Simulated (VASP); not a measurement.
# Sc3MoSeS (an interface model) in VASP: single point with PBEsol+D4

Aim: the single point of Sc3MoSeS (an interface model) with PBEsol+D4.

Everything below comes from runs of VASP 6.6.1. Logs are shortened: lines on timing, memory, paths and dates and some standing lists are left out, and cuts for length are marked.

**1. The cell of the first run**

The cell holds layers of an interface, 6 atoms: a = 3.185 Å, b = 3.185 Å, c = 25.163 Å, α = 90.00°, β = 90.00°, γ = 120.00°.

**2. Single point, PBEsol+D4**

File INCAR:

```
PREC = Accurate ; ENCUT = 400
EDIFF = 1E-6 ; ISMEAR = 1
SIGMA = 0.1 ; LREAL = F
LASPH = T ; NELM = 120
ALGO = Normal ; ISIF = 2
LWAVE = F ; LCHARG = F
LDIPOL = T ; IDIPOL = 3
DIPOL = 0.5 0.5 0.512 ; GGA = PS
IVDW = 13 ; NBANDS = 38
GGA_COMPAT = F ; NELMDL = -8
```

File KPOINTS:

```
regular mesh
0
Gamma
  12 12 1
```

File POSCAR:

```
Sc3MoSeS
1.0
    3.1854210977      0.0000000000      0.0000000000
   -1.5927105489      2.7586555924      0.0000000000
    0.0000000000      0.0000000000     25.1626816510
Sc S Mo Se
3 1 1 1
Direct
    0.3333333333      0.6666666667      0.2781897453
    0.6666666667      0.3333333333      0.3778439465
    0.3333333333      0.6666666667      0.4788305607
    0.3333333333      0.6666666667      0.5819348644
    1.0000000000      0.0000000000      0.6440470011
    0.3333333333      0.6666666667      0.7118597918
```

Potentials or basis: VASP PAW PBE potentials, release 64 (Sc_sv, S, Mo_sv, Se).

Started as:

```
cat potpaw_PBE.64/Sc_sv/POTCAR potpaw_PBE.64/S/POTCAR potpaw_PBE.64/Mo_sv/POTCAR potpaw_PBE.64/Se/POTCAR > POTCAR
mpirun -np 1 vasp_std > vasp.out
```

OUTCAR:

```text
PREC = Accurate
   ENCUT = 400
   EDIFF = 1E-6
   ISMEAR = 1
   LREAL = F
   LASPH = T
   NELM = 120
   ISIF = 2
   GGA = PS
   IVDW = 13
   NELMDL = -8

 ion  position               nearest neighbor table
   1  0.333  0.667  0.278-   2 3.11   2 3.11   2 3.11
   2  0.667  0.333  0.378-   1 3.11   1 3.11   1 3.11   3 3.14   3 3.14   3 3.14
   3  0.333  0.667  0.479-   4 2.59   2 3.14   2 3.14   2 3.14
   4  0.333  0.667  0.582-   5 2.41   5 2.41   5 2.41   3 2.59
   5  0.000  0.000  0.644-   4 2.41   4 2.41   4 2.41   6 2.51   6 2.51   6 2.51
   6  0.333  0.667  0.712-   5 2.51   5 2.51   5 2.51

  LATTYP: Found a hexagonal cell.
 ALAT       =     3.1854210977
 C/A-ratio  =     7.8993266131

  Lattice vectors:

 A1 = (   3.1854210977,   0.0000000000,   0.0000000000)
 A2 = (  -1.5927105489,   2.7586555924,   0.0000000000)
 A3 = (   0.0000000000,   0.0000000000,  25.1626816510)

Analysis of symmetry for initial positions (statically):
=====================================================================
 Subroutine PRICEL returns:
 Original cell was already a primitive cell.

 Routine SETGRP: Setting up the symmetry group for a
 hexagonal supercell.

 Subroutine GETGRP returns: Found  6 space group operations
 (whereof  6 operations were pure point group operations)
 out of a pool of 24 trial point group operations.

The static configuration has the point symmetry C_3v.

Analysis of symmetry for dynamics (positions and initial velocities):
=====================================================================
 Subroutine PRICEL returns:
 Original cell was already a primitive cell.

 Routine SETGRP: Setting up the symmetry group for a
 hexagonal supercell.

 Subroutine GETGRP returns: Found  6 space group operations
 (whereof  6 operations were pure point group operations)
 out of a pool of 24 trial point group operations.

The dynamic configuration has the point symmetry C_3v.

 Subroutine INISYM returns: Found  6 space group operations
 (whereof  6 operations are pure point group operations),
 and found     1 'primitive' translations

----------------------------------------------------------------------------------------

                                     Primitive cell

  volume of cell :     221.1166

  direct lattice vectors                    reciprocal lattice vectors
[... 98 lines left out ...]
   TEBEG  =    0.0;   TEEND  =   0.0 temperature during run
   PSTRESS=    0.0 pullay stress
   NELECT =      59.0000    total number of electrons
   NUPDOWN=      -1.0000    fix difference up-down
   EMIN   =  10.00;   EMAX   =-10.00  energy-range for DOS
   EFERMI =   0.00;   METHOD = LEGACY
   ISMEAR =     1;   SIGMA  =   0.10  broadening in eV -4-tet -1-fermi 0-gaus
   EFERMI_NEDOS =   21; number of points for ismear=-14 and -15
   IALGO  =     38    algorithm
   IMIX   =      4    mixing-type and parameters
     AMIX     =   0.40;   BMIX     =  1.00
     AMIX_MAG =   1.60;   BMIX_MAG =  1.00
  volume/ion in A,a.u.               =      36.85       248.69
  Fermi-wavevector in a.u.,A,eV,Ry     =   1.053946  1.991669 15.113385  1.110802
  Thomas-Fermi vector in A             =   2.189087
   LORBIT       =      0    0 simple, 1 ext, 2 COOP (PROOUT), +10 PAW based schemes
   GGA     = PS    functional components
   LHFCALC =     F    Hartree Fock is set to
   AEXX    =    0.0000 exact exchange contribution
   IVDW    =    13    specifies the selected vdW correction
   LEPSILON=     F    determine dielectric tensor
   LRPA    =     F    only Hartree local field effects (RPA)
 non-spin polarized calculation
 Methfessel and Paxton  Order N= 1 SIGMA  =   0.10
  energy-cutoff  :      400.00
  volume of cell :      221.12
 maximum number of plane-waves:      4051
 NGX is ok and might be reduce to    24
   NGX = 11   NGY = 11   NGZ = 83

 dipolmoment           0.000000      0.000000     -0.000972 electrons x Angstroem

 number of electron      58.9999992 magnetization

 dipolmoment           0.000000      0.000000      0.026081 electrons x Angstroem

 Free energy of the ion-electron system (eV)
  ---------------------------------------------------
  ext. energy  EPLUGINS =         0.00000000
  ---------------------------------------------------
  free energy    TOTEN  =       -41.39987648 eV

  energy without entropy =      -41.40192587  energy(sigma->0) =      -41.40055961

 E-fermi :   1.6898     XC(G=0):  -6.4747

 val. band max:        1.6694953020   @ k =   0.1667   0.1667   0.0000
 cond. band min:       1.7246555446   @ k =   0.0000   0.0000   0.0000
 fundamental gap:      0.0551602426
 Fermi energy:         1.6897733730

 k-point     1 :       0.0000    0.0000    0.0000
  band No.  band energies     occupation
      1     -60.2239      2.00000
      2     -47.6224      2.00000
      3     -47.4633      2.00000
      4     -47.0494      2.00000
      5     -34.4625      2.00000
      6     -34.1948      2.00000
[... 768 lines left out ...]
     37       3.5447     -0.00000
     38       3.6984      0.00000

------------------------ aborting loop because EDIFF is reached ----------------------------------------

 vacuum level on the upper side and lower side of the slab       (xc-potential included)         0.092        -0.483

  DFT-D4 for vdW energy calculation

  Edisp (eV):   -1.10625

  FORCE on cell =-STRESS in cart. coord.  units (eV):
  Direction    XX          YY          ZZ          XY          YZ          ZX
  --------------------------------------------------------------------------------------
  -------------------------------------------------------------------------------------
  Total       0.34013     0.34013     0.02522    -0.00000     0.00000    -0.00000
  in kB       2.46452     2.46452     0.18272    -0.00000     0.00000    -0.00000
  external pressure =        1.70 kB  Pullay stress =        0.00 kB

 VOLUME and BASIS-vectors are now :
 -----------------------------------------------------------------------------
  energy-cutoff  :      400.00
  volume of cell :      221.12
      direct lattice vectors                 reciprocal lattice vectors
     3.185421098  0.000000000  0.000000000     0.313930237  0.181247707  0.000000000
    -1.592710549  2.758655592  0.000000000     0.000000000  0.362495414  0.000000000
     0.000000000  0.000000000 25.162681651     0.000000000  0.000000000  0.039741392

 POSITION                                       TOTAL-FORCE (eV/Angst)
 -----------------------------------------------------------------------------------
     -0.00000      1.83910      7.00000         0.000000      0.000000     -0.003355
      1.59271      0.91955      9.50757         0.000000     -0.000000     -0.010160
     -0.00000      1.83910     12.04866         0.000000     -0.000000     -0.014155
     -0.00000      1.83910     14.64304         0.000000     -0.000000      0.007941
      0.00000      0.00000     16.20595        -0.000000      0.000000     -0.023117
     -0.00000      1.83910     17.91230         0.000000     -0.000000      0.042846
 -----------------------------------------------------------------------------------
    total drift:                                0.000000     -0.000000      0.002276

  FREE ENERGIE OF THE ION-ELECTRON SYSTEM (eV)
  ---------------------------------------------------
  free  energy   TOTEN  =       -42.5061237010 eV

  energy  without entropy=      -42.5081730885  energy(sigma->0) =      -42.50680683

 vacuum level on the upper side and lower side of the slab         5.617         5.009
```

stdout:

```text
POSCAR found type information on POSCAR ScS MoSe
 POSCAR found :  4 types and       6 ions
 scaLAPACK will be used
 -----------------------------------------------------------------------------
|                                                                             |
|                                                                             |
|     You enforced a specific xc type in the INCAR file but a different       |
|     I HOPE YOU KNOW WHAT YOU ARE DOING!                                     |
|                                                                             |
 -----------------------------------------------------------------------------

 LDA part: xc-table for (Slater+PW92), standard interpolation
 POSCAR, INCAR and KPOINTS ok, starting setup
 FFT: planning ... GRIDC
 FFT: planning ... GRID_SOFT
 FFT: planning ... GRID
 WAVECAR not read
 entering main loop
```

It took 6.2 min on 1 thread of Intel Xeon (Emerald Rapids), shared host; peak memory 0.36 GiB.

What came out:

* Free energy: -42.5061 eV
* Largest force: 0.043 eV/Å
* Band gap on the k mesh: zero (an odd number of electrons rules out a gap without spin polarisation)
* Dispersion energy per atom: -0.184 eV

Forces in eV/Å, atoms in the order of the input:
```
Sc   0.000  0.000 -0.003
Sc   0.000  0.000 -0.010
Sc   0.000  0.000 -0.014
S    0.000  0.000  0.008
Mo   0.000  0.000 -0.023
Se   0.000  0.000  0.043
```

Caveat: the PAW data sets were made with another functional, which shifts forces and pressure a little.

The gap in the log of VASP goes by the Fermi energy; the results here count the filled bands.